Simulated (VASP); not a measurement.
# BaO (Fm-3m) in VASP: further runs

The runs below take BaO through electric field gradients, with LDA.

All numbers are computed with VASP 6.6.1; they aren't measurements. Logs are shortened: lines on timing, memory, paths and dates and some standing lists are left out, and cuts for length are marked.

## (1) The cell of the first run

Symmetry: Fm-3m, No. 225, cubic system. The conventional cell has a = 5.426 Å, b = 5.426 Å, c = 5.426 Å, α = 90.00°, β = 90.00°, γ = 90.00°. Within 3.6 Å of Ba (site symmetry m-3m) lie 6 O at 2.71 Å. Within 3.6 Å of O (site symmetry m-3m) lie 6 Ba at 2.71 Å.

## (2) Electric field gradients, LDA (volume scaled by 0.96)

Contents of INCAR:

```
PREC = Accurate ; ENCUT = 520
EDIFF = 1E-8 ; ISMEAR = -1
SIGMA = 0.02 ; LREAL = False
LASPH = True ; NELM = 120
ALGO = Normal ; ISIF = 2
LWAVE = False ; LCHARG = False
GGA = CA ; LEFG = True
NBANDS = 15 ; GGA_COMPAT = False
```

Contents of KPOINTS:

```
Automatic mesh
0
Gamma
  8 8 8
```

Contents of POSCAR:

```
BaO
1.0
    0.0000000000      2.7128332818      2.7128332818
    2.7128332818      0.0000000000      2.7128332818
    2.7128332818      2.7128332818      0.0000000000
Ba O
1 1
Direct
    0.0000000000      0.0000000000      0.0000000000
    0.5000000000      0.5000000000      0.5000000000
```

Potentials or basis: VASP PAW LDA potentials, release 64 (Ba_sv, O).

Command:

```bash
> cat potpaw_LDA.64/Ba_sv/POTCAR potpaw_LDA.64/O/POTCAR > POTCAR
> mpirun -np 1 vasp_std > vasp.out
```

OUTCAR:

```text
PREC = Accurate
   ENCUT = 520
   EDIFF = 1E-8
   ISMEAR = -1
   LREAL = False
   LASPH = True
   NELM = 120
   ISIF = 2
   GGA = CA

 ion  position               nearest neighbor table
   1  0.000  0.000  0.000-   2 2.71   2 2.71   2 2.71   2 2.71   2 2.71   2 2.71
   2  0.500  0.500  0.500-   1 2.71   1 2.71   1 2.71   1 2.71   1 2.71   1 2.71

  LATTYP: Found a face centered cubic cell.
 ALAT       =     5.4256665636

  Lattice vectors:

 A1 = (   0.0000000000,   2.7128332818,   2.7128332818)
 A2 = (   2.7128332818,   0.0000000000,   2.7128332818)
 A3 = (   2.7128332818,   2.7128332818,   0.0000000000)

Analysis of symmetry for initial positions (statically):
=====================================================================
 Subroutine PRICEL returns:
 Original cell was already a primitive cell.

 Routine SETGRP: Setting up the symmetry group for a
 face centered cubic supercell.

 Subroutine GETGRP returns: Found 48 space group operations
 (whereof 48 operations were pure point group operations)
 out of a pool of 48 trial point group operations.

The static configuration has the point symmetry O_h .

Analysis of symmetry for dynamics (positions and initial velocities):
=====================================================================
 Subroutine PRICEL returns:
 Original cell was already a primitive cell.

 Routine SETGRP: Setting up the symmetry group for a
 face centered cubic supercell.

 Subroutine GETGRP returns: Found 48 space group operations
 (whereof 48 operations were pure point group operations)
 out of a pool of 48 trial point group operations.

The dynamic configuration has the point symmetry O_h .

 Subroutine INISYM returns: Found 48 space group operations
 (whereof 48 operations are pure point group operations),
 and found     1 'primitive' translations

----------------------------------------------------------------------------------------

                                     Primitive cell

  volume of cell :      39.9300

  direct lattice vectors                    reciprocal lattice vectors
     0.000000000  2.712833282  2.712833282    -0.184309151  0.184309151  0.184309151
     2.712833282  0.000000000  2.712833282     0.184309151 -0.184309151  0.184309151
     2.712833282  2.712833282  0.000000000     0.184309151  0.184309151 -0.184309151

  length of vectors
     3.836525620  3.836525620  3.836525620     0.319232814  0.319232814  0.319232814

  position of ions in fractional coordinates (direct lattice)
     0.000000000  0.000000000  0.000000000
     0.500000000  0.500000000  0.500000000

  ion indices of the primitive-cell ions
   primitive index   ion index
                 1           1
                 2           2

----------------------------------------------------------------------------------------

 KPOINTS: Automatic mesh

Automatic generation of k-mesh.
 Grid dimensions read from file:
 generate k-points for:    8    8    8

 Generating k-lattice:

  Cartesian coordinates                     Fractional coordinates (reciprocal lattice)
    -0.023038644  0.023038644  0.023038644     0.125000000  0.000000000  0.000000000
     0.023038644 -0.023038644  0.023038644     0.000000000  0.125000000  0.000000000
     0.023038644  0.023038644 -0.023038644     0.000000000  0.000000000  0.125000000

  Length of vectors
     0.039904102  0.039904102  0.039904102

  Shift w.r.t. Gamma in fractional coordinates (k-lattice)
     0.000000000  0.000000000  0.000000000

 Subroutine IBZKPT returns following result:
 ===========================================

 Found     29 irreducible k-points:

 Following reciprocal coordinates:
            Coordinates               Weight
  0.000000  0.000000  0.000000      1.000000
  0.125000  0.000000  0.000000      8.000000
  0.250000  0.000000  0.000000      8.000000
  0.375000  0.000000  0.000000      8.000000
  0.500000  0.000000  0.000000      4.000000
  0.125000  0.125000  0.000000      6.000000
[... 16 lines left out ...]
  0.500000  0.250000  0.125000     48.000000
 -0.375000  0.250000  0.125000     24.000000
 [... further k-points ...]
   k-points           NKPTS =     29   k-points in BZ     NKDIM =     29   number of bands    NBANDS=     15
   number of dos      NEDOS =    301   number of ions     NIONS =      2
   total plane-waves  NPLWV =  27000
   dimension x,y,z NGX =    30 NGY =   30 NGZ =   30
   dimension x,y,z NGXF=    60 NGYF=   60 NGZF=   60
   ions per type =               1   1
   NGX,Y,Z   is equivalent  to a cutoff of  13.00, 13.00, 13.00 a.u.
   NGXF,Y,Z  is equivalent  to a cutoff of  26.00, 26.00, 26.00 a.u.
 SYSTEM =  unknown system
   PREC   = accura    normal or accurate (medium, high low for compatibility)
   ISTART =      0    job   : 0-new  1-cont  2-samecut
   ICHARG =      2    charge: 1-file 2-atom 10-const
   ISPIN  =      1    spin polarized calculation?
   LNONCOLLINEAR =      F non collinear calculations
   LSORBIT =      F    spin-orbit coupling
   LASPH  =      T    aspherical Exc in radial PAW
   ENCUT  =  520.0 eV  38.22 Ry    6.18 a.u.   7.13  7.13  7.13*2*pi/ulx,y,z
   NELM   =    120;   NELMIN=  2; NELMDL= -5     # of ELM steps
   EDIFF  = 0.1E-07   stopping-criterion for ELM
   LREAL  =      F    real-space projection
   EDIFFG = 0.1E-06   stopping-criterion for IOM
   NSW    =      0    number of steps for IOM
   IBRION =     -1    ionic relax: 0-MD 1-quasi-New 2-CG
   NFREE  =      0    steps in history (QN), initial steepest desc. (CG)
   ISIF   =      2    stress and relaxation
   ISYM   =      2    0-nonsym 1-usesym 2-fastsym
   POTIM  = 0.5000    time-step for ionic-motion
   TEBEG  =    0.0;   TEEND  =   0.0 temperature during run
   PSTRESS=    0.0 pullay stress
   NELECT =      16.0000    total number of electrons
   NUPDOWN=      -1.0000    fix difference up-down
   EMIN   =  10.00;   EMAX   =-10.00  energy-range for DOS
   EFERMI =   0.00;   METHOD = LEGACY
   ISMEAR =    -1;   SIGMA  =   0.02  broadening in eV -4-tet -1-fermi 0-gaus
   EFERMI_NEDOS =   21; number of points for ismear=-14 and -15
   IALGO  =     38    algorithm
   IMIX   =      4    mixing-type and parameters
     AMIX     =   0.40;   BMIX     =  1.00
     AMIX_MAG =   1.60;   BMIX_MAG =  1.00
  volume/ion in A,a.u.               =      19.97       134.73
  Fermi-wavevector in a.u.,A,eV,Ry     =   1.206929  2.280765 19.819302  1.456678
  Thomas-Fermi vector in A             =   2.342582
   LORBIT       =      0    0 simple, 1 ext, 2 COOP (PROOUT), +10 PAW based schemes
   GGA     = CA    functional components
   LHFCALC =     F    Hartree Fock is set to
   AEXX    =    0.0000 exact exchange contribution
   IVDW    =     0    specifies the selected vdW correction
   LEPSILON=     F    determine dielectric tensor
   LRPA    =     F    only Hartree local field effects (RPA)
 non-spin polarized calculation
  energy-cutoff  :      520.00
  volume of cell :       39.93
 maximum number of plane-waves:      1090
 NGX is ok and might be reduce to    30
   NGX = 15   NGY = 15   NGZ = 15

 number of electron      15.9999995 magnetization

 Free energy of the ion-electron system (eV)
  ---------------------------------------------------
  ext. energy  EPLUGINS =         0.00000000
  ---------------------------------------------------
  free energy    TOTEN  =       -13.10000708 eV

  energy without entropy =      -13.10000708  energy(sigma->0) =      -13.10000708

 E-fermi :   2.4079     XC(G=0): -10.3528

 val. band max:        2.0071126539   @ k =   0.5000   0.5000   0.0000
 cond. band min:       3.5836252061   @ k =   0.5000   0.5000   0.0000
 fundamental gap:      1.5765125522
 Fermi energy:         2.4078635114

 k-point     1 :       0.0000    0.0000    0.0000
  band No.  band energies     occupation
      1     -23.7917      2.00000
      2     -12.8873      2.00000
      3      -8.1667      2.00000
      4      -8.1667      2.00000
      5      -8.1667      2.00000
      6       1.4641      2.00000
      7       1.4641      2.00000
      8       1.4641      2.00000
      9       5.5847      0.00000
     10       6.5423      0.00000
     11       6.5423      0.00000
     12       6.5423      0.00000
     13       9.0192      0.00000
     14       9.0192      0.00000
     15      11.6907      0.00000
[... 397 lines left out ...]
 k-point    24 :      -0.3750    0.2500    0.1250
  band No.  band energies     occupation
      1     -23.3969      2.00000
      2     -13.6507      2.00000
      3      -8.9493      2.00000
      4      -8.9200      2.00000
      5      -8.2713      2.00000
      6       0.1470      2.00000
      7       0.8850      2.00000
      8       0.9416      2.00000
      9       6.7543      0.00000
     10       7.3878      0.00000
     11      10.0462      0.00000
     12      10.1725      0.00000
     13      12.4967      0.00000
     14      14.0825      0.00000
     15      14.4439      0.00000

 [... further k-points ...]
[... 5 lines left out ...]
  --------------------------------------------------------------------------------------
  -------------------------------------------------------------------------------------
  Total        0.6804273      0.6804273      0.6804273      0.0000000     -0.0000000      0.0000000
  in kB       27.3019074     27.3019074     27.3019074      0.0000000     -0.0000000      0.0000000
  external PRESSURE =      27.3019074 kB  Pullay stress =       0.0000000 kB

 VOLUME and BASIS-vectors are now :
 -----------------------------------------------------------------------------
  energy-cutoff  :      520.00
  volume of cell :       39.93
      direct lattice vectors                 reciprocal lattice vectors
     0.000000000  2.712833282  2.712833282    -0.184309151  0.184309151  0.184309151
     2.712833282  0.000000000  2.712833282     0.184309151 -0.184309151  0.184309151
     2.712833282  2.712833282  0.000000000     0.184309151  0.184309151 -0.184309151

 POSITION                                       TOTAL-FORCE (eV/Angst)
 -----------------------------------------------------------------------------------
      0.00000      0.00000      0.00000         0.000000      0.000000     -0.000000
      2.71283      2.71283      2.71283        -0.000000     -0.000000      0.000000
 -----------------------------------------------------------------------------------
    total drift:                                0.000000      0.000000      0.000000

  FREE ENERGIE OF THE ION-ELECTRON SYSTEM (eV)
  ---------------------------------------------------
  free  energy   TOTEN  =       -13.1000070844 eV

  energy  without entropy=      -13.1000070844  energy(sigma->0) =      -13.10000708

 Electric field gradients (V/A^2)
---------------------------------------------------------------------
 ion       V_xx      V_yy      V_zz      V_xy      V_xz      V_yz
---------------------------------------------------------------------
   1      -0.000    -0.000     0.000    -0.000    -0.000    -0.000
   2      -0.000     0.000     0.000    -0.002    -0.002    -0.002
---------------------------------------------------------------------

 Electric field gradients after diagonalization (V/A^2)
 (convention: |V_zz| > |V_xx| > |V_yy|)
----------------------------------------------------------------------
 ion       V_xx      V_yy      V_zz     asymmetry (V_yy - V_xx)/ V_zz
----------------------------------------------------------------------
   1       0.000     0.000    -0.000       0.000
   2       0.002     0.002    -0.004       0.000
----------------------------------------------------------------------

           NMR quadrupolar parameters

 Cq : quadrupolar parameter    Cq=e*Q*V_zz/h
 eta: asymmetry parameters     (V_yy - V_xx)/ V_zz
 Q  : nuclear electric quadrupole moment in mb (millibarn)
----------------------------------------------------------------------
 ion       Cq(MHz)       eta       Q (mb)
----------------------------------------------------------------------
   1      -0.000       0.000       1.000
   2      -0.000       0.000       1.000
----------------------------------------------------------------------
```

Wall time 46 s (1 thread of Intel Xeon 8259CL, shared host); peak memory 0.16 GiB.

What came out:

* Free energy: -13.1000 eV
* Pressure: 2.7 GPa
* Band gap on the k mesh: 1.58 eV, direct

Caveat: without QUAD_EFG the Cq values of the log hold for a quadrupole moment of 1 mb, not for the nuclei; spin-orbit coupling is left out, which moves the levels of the heavy elements.

## (3) Electric field gradients, LDA (volume scaled by 0.96)

Contents of INCAR:

```
ALGO = Normal ; EDIFF = 1E-8
ENCUT = 520 ; GGA_COMPAT = False
ISIF = 2 ; ISMEAR = -1
LASPH = True ; LCHARG = False
LEFG = True ; LREAL = False
LWAVE = False ; NBANDS = 15
NELM = 120 ; PREC = Accurate
SIGMA = 0.02
```

Contents of KPOINTS:

```
k-points
0
Gamma
  8 8 8
```

POSCAR is that of step 2.

Potentials or basis: VASP PAW LDA potentials, release 64 (Ba_sv, O).

Command:

```bash
> cat potpaw_LDA.64/Ba_sv/POTCAR potpaw_LDA.64/O/POTCAR > POTCAR
> mpirun -np 1 vasp_std > vasp.out
```

OUTCAR:

```text
EDIFF = 1E-8
   ENCUT = 520
   ISIF = 2
   ISMEAR = -1
   LASPH = True
   LREAL = False
   NELM = 120
   PREC = Accurate

 ion  position               nearest neighbor table
   1  0.000  0.000  0.000-   2 2.71   2 2.71   2 2.71   2 2.71   2 2.71   2 2.71
   2  0.500  0.500  0.500-   1 2.71   1 2.71   1 2.71   1 2.71   1 2.71   1 2.71

  LATTYP: Found a face centered cubic cell.
 ALAT       =     5.4256665636

  Lattice vectors:

 A1 = (   0.0000000000,   2.7128332818,   2.7128332818)
 A2 = (   2.7128332818,   0.0000000000,   2.7128332818)
 A3 = (   2.7128332818,   2.7128332818,   0.0000000000)

Analysis of symmetry for initial positions (statically):
=====================================================================
 Subroutine PRICEL returns:
 Original cell was already a primitive cell.

 Routine SETGRP: Setting up the symmetry group for a
 face centered cubic supercell.

 Subroutine GETGRP returns: Found 48 space group operations
 (whereof 48 operations were pure point group operations)
[... 621 lines left out ...]
     2.712833282  0.000000000  2.712833282     0.184309151 -0.184309151  0.184309151
     2.712833282  2.712833282  0.000000000     0.184309151  0.184309151 -0.184309151

 POSITION                                       TOTAL-FORCE (eV/Angst)
 -----------------------------------------------------------------------------------
      0.00000      0.00000      0.00000         0.000000      0.000000     -0.000000
      2.71283      2.71283      2.71283        -0.000000     -0.000000      0.000000
 -----------------------------------------------------------------------------------
    total drift:                                0.000000      0.000000      0.000000

  FREE ENERGIE OF THE ION-ELECTRON SYSTEM (eV)
  ---------------------------------------------------
  free  energy   TOTEN  =       -13.1000070844 eV

  energy  without entropy=      -13.1000070844  energy(sigma->0) =      -13.10000708

 Electric field gradients (V/A^2)
---------------------------------------------------------------------
 ion       V_xx      V_yy      V_zz      V_xy      V_xz      V_yz
---------------------------------------------------------------------
   1      -0.000    -0.000     0.000    -0.000    -0.000    -0.000
   2      -0.000     0.000     0.000    -0.002    -0.002    -0.002
---------------------------------------------------------------------

 Electric field gradients after diagonalization (V/A^2)
 (convention: |V_zz| > |V_xx| > |V_yy|)
----------------------------------------------------------------------
 ion       V_xx      V_yy      V_zz     asymmetry (V_yy - V_xx)/ V_zz
----------------------------------------------------------------------
   1       0.000     0.000    -0.000       0.000
   2       0.002     0.002    -0.004       0.000
----------------------------------------------------------------------

           NMR quadrupolar parameters

 Cq : quadrupolar parameter    Cq=e*Q*V_zz/h
 eta: asymmetry parameters     (V_yy - V_xx)/ V_zz
 Q  : nuclear electric quadrupole moment in mb (millibarn)
----------------------------------------------------------------------
 ion       Cq(MHz)       eta       Q (mb)
----------------------------------------------------------------------
   1      -0.000       0.000       1.000
   2      -0.000       0.000       1.000
----------------------------------------------------------------------
```

stdout:

```text
POSCAR found type information on POSCAR BaO
 POSCAR found :  2 types and       2 ions
 scaLAPACK will be used
 LDA part: xc-table for (Slater(with rela. corr.)+CA(PZ))
 , standard interpolation
 POSCAR, INCAR and KPOINTS ok, starting setup
 FFT: planning ... GRIDC
 FFT: planning ... GRID_SOFT
 FFT: planning ... GRID
 WAVECAR not read
 entering main loop
ion   1

ion   2
```

Run time: 43 s. Hardware: 1 thread of Intel Xeon 8259CL, shared host; peak memory 0.16 GiB.

What came out:

| Quantity | Value |
| --- | --- |
| Free energy | -13.1000 eV |
| Pressure | 2.7 GPa |
| Band gap on the k mesh | 1.58 eV, direct |

Caveat: without QUAD_EFG the Cq values of the log hold for a quadrupole moment of 1 mb, not for the nuclei; spin-orbit coupling is left out, which moves the levels of the heavy elements. A k mesh can miss the band edges.
